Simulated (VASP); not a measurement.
# GaPH in VASP: further runs

GaPH is run at these levels: PBE+D3(BJ); tasks: single point.

Program: VASP 6.6.1. These are calculated values, not measurements. Logs are shortened: lines on timing, memory, paths and dates and some standing lists are left out, and cuts for length are marked.

## 1. The cell of the first run

The cell holds a slab with vacuum, 3 atoms: a = 3.881 Å, b = 3.881 Å, c = 17.395 Å, α = 90.00°, β = 90.00°, γ = 120.00°.

## 2. Single point, PBE+D3(BJ), collinear spin

Input file INCAR:

```
PREC = Accurate
ENCUT = 400
EDIFF = 1E-6
ISMEAR = 0
SIGMA = 0.05
LREAL = False
LASPH = True
NELM = 200
ALGO = Normal
ISIF = 2
LWAVE = False
LCHARG = False
ISPIN = 2
MAGMOM = 0 0 1
LORBIT = 11
LDIPOL = True
IDIPOL = 3
DIPOL = 0.5 0.5 0.303
GGA = PE
IVDW = 12
NBANDS = 20
GGA_COMPAT = False
NELMDL = -8
```

Input file KPOINTS:

```
regular mesh
0
Gamma
  9 9 1
```

Input file POSCAR:

```
GaPH
1.0
    3.8810983029      0.0000000000      0.0000000000
   -1.9405491515      3.3611297249      0.0000000000
    0.0000000000      0.0000000000     17.3954031429
Ga P H
1 1 1
Direct
    0.3333333333      0.6666666667      0.2526761298
    0.6666666667      0.3333333333      0.2299458062
    0.3333333333      1.0000000000      0.4251354845
```

Potentials or basis: VASP PAW PBE potentials, release 64 (Ga_d, P, H).

Command:

```bash
cat potpaw_PBE.64/Ga_d/POTCAR potpaw_PBE.64/P/POTCAR potpaw_PBE.64/H/POTCAR > POTCAR
mpirun -np 1 vasp_std > vasp.out
```

OUTCAR:

```text
PREC = Accurate
   ENCUT = 400
   EDIFF = 1E-6
   ISMEAR = 0
   LREAL = False
   LASPH = True
   NELM = 200
   ISIF = 2
   ISPIN = 2
   LORBIT = 11
   GGA = PE
   IVDW = 12
   NELMDL = -8
 IVDW          = 12

 ion  position               nearest neighbor table
   1  0.333  0.667  0.253-   2 2.28   2 2.28   2 2.28
   2  0.667  0.333  0.230-   1 2.28   1 2.28   1 2.28
   3  0.333  0.000  0.425-

  LATTYP: Found a hexagonal cell.
 ALAT       =     3.8810983029
 C/A-ratio  =     4.4820825924

  Lattice vectors:

 A1 = (   3.8810983029,   0.0000000000,   0.0000000000)
 A2 = (  -1.9405491515,   3.3611297249,   0.0000000000)
 A3 = (   0.0000000000,   0.0000000000,  17.3954031429)

Analysis of symmetry for initial positions (statically):
=====================================================================
 Subroutine PRICEL returns:
 Original cell was already a primitive cell.

 Routine SETGRP: Setting up the symmetry group for a
 hexagonal supercell.

 Subroutine GETGRP returns: Found  1 space group operations
 (whereof  1 operations were pure point group operations)
 out of a pool of 24 trial point group operations.

The static configuration has the point symmetry C_1 .

Analysis of symmetry for dynamics (positions and initial velocities):
=====================================================================
 Subroutine PRICEL returns:
 Original cell was already a primitive cell.

 Routine SETGRP: Setting up the symmetry group for a
 hexagonal supercell.

 Subroutine GETGRP returns: Found  1 space group operations
 (whereof  1 operations were pure point group operations)
 out of a pool of 24 trial point group operations.

The dynamic configuration has the point symmetry C_1 .

Analysis of structural, dynamic, and magnetic symmetry:
=====================================================================
 Subroutine PRICEL returns:
 Original cell was already a primitive cell.

 Routine SETGRP: Setting up the symmetry group for a
 hexagonal supercell.

 Subroutine GETGRP returns: Found  1 space group operations
 (whereof  1 operations were pure point group operations)
 out of a pool of 24 trial point group operations.

The overall configuration has the point symmetry C_1 .

 Subroutine INISYM returns: Found  1 space group operations
 (whereof  1 operations are pure point group operations),
 and found     1 'primitive' translations

----------------------------------------------------------------------------------------

                                     Primitive cell

  volume of cell :     226.9209

  direct lattice vectors                    reciprocal lattice vectors
     3.881098303  0.000000000  0.000000000     0.257659024  0.148759507  0.000000000
    -1.940549151  3.361129725  0.000000000     0.000000000  0.297519014  0.000000000
     0.000000000  0.000000000 17.395403143     0.000000000  0.000000000  0.057486452

  length of vectors
     3.881098303  3.881098303 17.395403143     0.297519014  0.297519014  0.057486452

  position of ions in fractional coordinates (direct lattice)
     0.333333333  0.666666667  0.252676130
     0.666666667  0.333333333  0.229945806
     0.333333333  0.000000000  0.425135484

  ion indices of the primitive-cell ions
   primitive index   ion index
                 1           1
                 2           2
                 3           3

----------------------------------------------------------------------------------------

 KPOINTS: regular mesh

Automatic generation of k-mesh.
 Grid dimensions read from file:
 generate k-points for:    9    9    1

 Generating k-lattice:

  Cartesian coordinates                     Fractional coordinates (reciprocal lattice)
     0.028628780  0.016528834  0.000000000     0.111111111  0.000000000  0.000000000
     0.000000000  0.033057668  0.000000000     0.000000000  0.111111111  0.000000000
     0.000000000  0.000000000  0.057486452     0.000000000  0.000000000  1.000000000

  Length of vectors
     0.033057668  0.033057668  0.057486452

  Shift w.r.t. Gamma in fractional coordinates (k-lattice)
     0.000000000  0.000000000  0.000000000

 Subroutine IBZKPT returns following result:
 ===========================================

 Found     41 irreducible k-points:

 Following reciprocal coordinates:
            Coordinates               Weight
  0.000000  0.000000  0.000000      1.000000
  0.111111 -0.000000  0.000000      2.000000
  0.000000  0.111111  0.000000      2.000000
 -0.111111  0.111111  0.000000      2.000000
  0.222222  0.000000  0.000000      2.000000
  0.000000  0.222222  0.000000      2.000000
[... 16 lines left out ...]
  0.333333  0.111111  0.000000      2.000000
 -0.111111  0.444444  0.000000      2.000000
 [... further k-points ...]
   k-points           NKPTS =     41   k-points in BZ     NKDIM =     41   number of bands    NBANDS=     20
   number of dos      NEDOS =    301   number of ions     NIONS =      3
   total plane-waves  NPLWV =  94080
   dimension x,y,z NGX =    28 NGY =   28 NGZ =  120
   dimension x,y,z NGXF=    56 NGYF=   56 NGZF=  240
   ions per type =               1   1   1
   NGX,Y,Z   is equivalent  to a cutoff of  11.99, 11.99, 11.47 a.u.
   NGXF,Y,Z  is equivalent  to a cutoff of  23.99, 23.99, 22.94 a.u.
 SYSTEM =  unknown system
   PREC   = accura    normal or accurate (medium, high low for compatibility)
   ISTART =      0    job   : 0-new  1-cont  2-samecut
   ICHARG =      2    charge: 1-file 2-atom 10-const
   ISPIN  =      2    spin polarized calculation?
   LNONCOLLINEAR =      F non collinear calculations
   LSORBIT =      F    spin-orbit coupling
   LASPH  =      T    aspherical Exc in radial PAW
   ENCUT  =  400.0 eV  29.40 Ry    5.42 a.u.   6.33  6.33 28.37*2*pi/ulx,y,z
   NELM   =    200;   NELMIN=  2; NELMDL= -8     # of ELM steps
   EDIFF  = 0.1E-05   stopping-criterion for ELM
   LREAL  =      F    real-space projection
   EDIFFG = 0.1E-04   stopping-criterion for IOM
   NSW    =      0    number of steps for IOM
   IBRION =     -1    ionic relax: 0-MD 1-quasi-New 2-CG
   NFREE  =      0    steps in history (QN), initial steepest desc. (CG)
   ISIF   =      2    stress and relaxation
   ISYM   =      2    0-nonsym 1-usesym 2-fastsym
   POTIM  = 0.5000    time-step for ionic-motion
   TEBEG  =    0.0;   TEEND  =   0.0 temperature during run
   PSTRESS=    0.0 pullay stress
   NELECT =      19.0000    total number of electrons
   NUPDOWN=      -1.0000    fix difference up-down
   EMIN   =  10.00;   EMAX   =-10.00  energy-range for DOS
   EFERMI =   0.00;   METHOD = LEGACY
   ISMEAR =     0;   SIGMA  =   0.05  broadening in eV -4-tet -1-fermi 0-gaus
   EFERMI_NEDOS =   21; number of points for ismear=-14 and -15
   IALGO  =     38    algorithm
   IMIX   =      4    mixing-type and parameters
     AMIX     =   0.40;   BMIX     =  1.00
     AMIX_MAG =   1.60;   BMIX_MAG =  1.00
  volume/ion in A,a.u.               =      75.64       510.45
  Fermi-wavevector in a.u.,A,eV,Ry     =   0.716200  1.353423  6.979013  0.512943
  Thomas-Fermi vector in A             =   1.804559
   LORBIT       =     11    0 simple, 1 ext, 2 COOP (PROOUT), +10 PAW based schemes
   GGA     = PE    functional components
   LHFCALC =     F    Hartree Fock is set to
   AEXX    =    0.0000 exact exchange contribution
   IVDW    =    12    specifies the selected vdW correction
   LEPSILON=     F    determine dielectric tensor
   LRPA    =     F    only Hartree local field effects (RPA)
 spin polarized calculation
 Gauss-broadening in eV      SIGMA  =   0.05
  energy-cutoff  :      400.00
  volume of cell :      226.92
 maximum number of plane-waves:      4149
 NGX is ok and might be reduce to    28
   NGX = 13   NGY = 13   NGZ = 57

 dipolmoment           0.000000      0.000000      0.000037 electrons x Angstroem

 number of electron      18.9999988 magnetization       1.0000001

 dipolmoment           0.000000      0.000000     -0.045635 electrons x Angstroem

 Free energy of the ion-electron system (eV)
  ---------------------------------------------------
  ext. energy  EPLUGINS =         0.00000000
  ---------------------------------------------------
  free energy    TOTEN  =        -9.39246449 eV

  energy without entropy =       -9.39246449  energy(sigma->0) =       -9.39246449

 E-fermi :  -3.3239     XC(G=0):  -2.8678

 val. band max:       -3.5336884079   @ k =   0.3333   0.3333   0.0000
 cond. band min:      -1.9120904841   @ k =   0.0000   0.0000   0.0000
 fundamental gap:      1.6215979238
 Fermi energy:        -3.3238581071

 spin component 1

 k-point     1 :       0.0000    0.0000    0.0000
  band No.  band energies     occupation
      1     -18.0696      1.00000
      2     -17.9368      1.00000
      3     -17.9362      1.00000
      4     -17.8756      1.00000
      5     -17.8751      1.00000
      6     -14.5781      1.00000
[... 12 lines left out ...]
     19       5.1787      0.00000
[... 513 lines left out ...]
      4     -17.8882      1.00000
      5     -17.8516      1.00000
      6     -13.1364      1.00000
[... 12 lines left out ...]
     19       5.4173      0.00000
     20       6.0122      0.00000

 [... further k-points ...]

 spin component 2

 k-point     1 :       0.0000    0.0000    0.0000
  band No.  band energies     occupation
      1     -18.0690      1.00000
      2     -17.9365      1.00000
      3     -17.9361      1.00000
      4     -17.8759      1.00000
      5     -17.8753      1.00000
      6     -14.5572      1.00000
[... 12 lines left out ...]
     19       6.2670      0.00000
[... 513 lines left out ...]
      4     -17.8888      1.00000
      5     -17.8507      1.00000
      6     -13.1077      1.00000
[... 12 lines left out ...]
     19       5.7996      0.00000
     20       6.3580      0.00000

 [... further k-points ...]

------------------------ aborting loop because EDIFF is reached ----------------------------------------

 vacuum level on the upper side and lower side of the slab       (xc-potential included)        -0.477         0.132

 Edisp (eV)   -0.30340

 E8    (eV) :    -0.1292

  FORCE on cell =-STRESS in cart. coord.  units (eV):
  Direction    XX          YY          ZZ          XY          YZ          ZX
  --------------------------------------------------------------------------------------
  -------------------------------------------------------------------------------------
  Total      -0.15509    -0.14514    -0.28390     0.01490    -0.05290     0.00968
  in kB      -1.09503    -1.02480    -2.00446     0.10522    -0.37350     0.06833
  external pressure =       -1.37 kB  Pullay stress =        0.00 kB

 VOLUME and BASIS-vectors are now :
 -----------------------------------------------------------------------------
  energy-cutoff  :      400.00
  volume of cell :      226.92
      direct lattice vectors                 reciprocal lattice vectors
     3.881098303  0.000000000  0.000000000     0.257659024  0.148759507  0.000000000
    -1.940549151  3.361129725  0.000000000     0.000000000  0.297519014  0.000000000
     0.000000000  0.000000000 17.395403143     0.000000000  0.000000000  0.057486452

 POSITION                                       TOTAL-FORCE (eV/Angst)
 -----------------------------------------------------------------------------------
     -0.00000      2.24075      4.39540        -0.009507      0.005631      0.073488
      1.94055      1.12038      4.00000         0.005665      0.010607     -0.011061
      1.29370      0.00000      7.39540         0.003842     -0.016238     -0.062427
 -----------------------------------------------------------------------------------
    total drift:                               -0.000037      0.000017      0.001045

  FREE ENERGIE OF THE ION-ELECTRON SYSTEM (eV)
  ---------------------------------------------------
  free  energy   TOTEN  =        -9.6958611512 eV

  energy  without entropy=       -9.6958611512  energy(sigma->0) =       -9.69586115

 vacuum level on the upper side and lower side of the slab         1.436         2.060

 total charge

# of ion       s       p       d       tot
------------------------------------------
    1        0.905   0.795   9.997  11.697
    2        1.029   1.504   0.000   2.533
    3        0.381   0.000   0.000   0.381
--------------------------------------------------
tot          2.315   2.299   9.997  14.611

 magnetization (x)

# of ion       s       p       d       tot
------------------------------------------
    1        0.000  -0.005   0.001  -0.003
    2        0.001   0.023   0.000   0.023
    3        0.375   0.000   0.000   0.375
--------------------------------------------------
tot          0.376   0.018   0.001   0.395
```

Run time: 11 min. Hardware: 1 thread of Oxide Virtual Turin-like, shared host; peak memory 0.45 GiB.

Results:

```yaml
Free_energy: -9.6959 eV
Largest_force: 0.074 eV/Å
Band_gap_on_the_k_mesh: 1.62 eV (least direct gap 2.00 eV)
Net_moment: 1.00 μB per cell
Site_moments: Ga -0.00; P +0.02; H +0.38 μB
Valence_electrons_inside_the_program's_atomic_spheres: Ga 11.70; P 2.53; H 0.38
Dispersion_energy_per_atom: -0.101 eV
```

Forces on the atoms (eV/Å):
```
Ga  -0.010  0.006  0.073
P    0.006  0.011 -0.011
H    0.004 -0.016 -0.062
```

Levels at points of the mesh, in eV from the valence-band top:
Spin up:
| k point | band 7 | band 8 | band 9 | band 10 | band 11 | band 12 | band 13 | band 14 |
| --- | --- | --- | --- | --- | --- | --- | --- | --- |
| (0.00, 0.00, 0.00) | -3.29 | -1.91 | -0.44 | -0.44 | 1.77 | 4.48 | 4.83 | 4.88 |
Spin down:
```csv
k point,band 5,band 6,band 7,band 8,band 9,band 10,band 11,band 12,band 13,band 14
"(0.00, 0.00, 0.00)",-14.34,-11.02,-2.37,-0.43,-0.43,1.62,2.07,4.87,4.88,4.92
```

## 3. Single point, PBE+D3(BJ), collinear spin

Input file INCAR:

```
PREC = Accurate ; ENCUT = 400
EDIFF = 1E-6 ; ISMEAR = 0
SIGMA = 0.05 ; LREAL = False
LASPH = True ; NELM = 200
ALGO = Normal ; ISIF = 2
LWAVE = False ; LCHARG = True
ISPIN = 2 ; MAGMOM = 0 0 1
LORBIT = 11 ; LDIPOL = True
IDIPOL = 3 ; DIPOL = 0.5 0.5 0.303
GGA = PE ; IVDW = 12
LELF = True ; LVHAR = True
LVACPOTAV = True ; NBANDS = 20
GGA_COMPAT = False ; NELMDL = -8
```

KPOINTS is that of step 2.

Edit POSCAR of step 2 so:

```diff
@@ -10,2 +10,2 @@
     0.6666666667      0.3333333333      0.2299458062
-    0.3333333333      1.0000000000      0.4251354845
+    0.3333333333      0.8333333333      0.4251354845
```

Potentials or basis: VASP PAW PBE potentials, release 64 (Ga_d, P, H).

Command:

```bash
cat potpaw_PBE.64/Ga_d/POTCAR potpaw_PBE.64/P/POTCAR potpaw_PBE.64/H/POTCAR > POTCAR
mpirun -np 1 vasp_std > vasp.out
```

Run time: 12 min. Hardware: 1 thread of Oxide Virtual Turin-like, shared host; peak memory 0.45 GiB.

Results (log left out):

```
Free energy                                           : -9.7084 eV
Largest force                                         : 0.121 eV/Å
Band gap on the k mesh                                : 1.46 eV (least direct gap 1.74 eV)
Net moment                                            : 1.00 μB per cell
Site moments                                          : Ga -0.01; P +0.03; H +0.37 μB
Valence electrons inside the program's atomic spheres : Ga 11.70; P 2.53; H 0.38
Dispersion energy per atom                            : -0.101 eV
```

Forces on the atoms (eV/Å):
```
Ga  -0.008  0.010  0.120
P   -0.001  0.007 -0.015
H    0.009 -0.017 -0.105
```

Levels at points of the mesh, in eV from the valence-band top:
Spin up:
| k point | band 8 | band 9 | band 10 | band 11 | band 12 | band 13 |
| --- | --- | --- | --- | --- | --- | --- |
| (0.00, 0.00, 0.00) | -1.93 | -0.47 | -0.47 | 1.75 | 4.40 | 4.79 |
Spin down:
| k point | band 5 | band 6 | band 7 | band 8 | band 9 | band 10 | band 11 | band 12 | band 13 | band 14 |
| --- | --- | --- | --- | --- | --- | --- | --- | --- | --- | --- |
| (0.00, 0.00, 0.00) | -14.36 | -11.04 | -2.40 | -0.45 | -0.45 | 1.46 | 2.00 | 4.85 | 4.86 | 4.87 |
